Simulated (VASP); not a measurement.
B2As3, 5 atoms in the cell. The structure is trigonal, space group P-3m1 (No. 164). The conventional cell has a = 3.337 Å, b = 3.337 Å, c = 8.542 Å, α = 90.00°, β = 90.00°, γ = 120.00°. Within 2.7 Å of B (site symmetry 3m) lie 3 As at 2.04 Å. Within 2.8 Å of As (site symmetry 3m) lie 3 B at 2.04 Å and 1 As at 2.77 Å. Within 3.7 Å of As (site symmetry -3m) lie 8 As at 2.77 to 3.34 Å and 6 B at 2.84 Å. The cell was generated, and may not be a known phase.

```yaml
Program: VASP 6.6.1
Task: single point
Functional: PBE
Potentials_or_basis: VASP PAW PBE potentials, release 64 (B, As)
Cutoff: 500 eV
k_mesh: 5 × 5 × 2
Occupations: gaussian, width 0.2 eV
Spin: no spin polarisation
Dipole_correction: no
Further_INCAR_settings: ALGO = Normal; EDIFF = 1e-06; NBANDS = 18
```

Potentials or basis: VASP PAW PBE potentials, release 64 (B, As).

Command:

```sh
$ cat potpaw_PBE.64/B/POTCAR potpaw_PBE.64/As/POTCAR > POTCAR
$ mpirun -np 1 vasp_std > vasp.out
```

Hardware: 1 thread of Intel(R) Xeon(R) Processor (Emerald Rapids), on a shared host.

**Question.** How long does it take, and how much memory?

**Answer.** Wall time 15 s on 1 thread of Intel(R) Xeon(R) Processor (Emerald Rapids) (shared host), peak memory 0.18 GiB. Counts: scf iterations 13, k points 10.
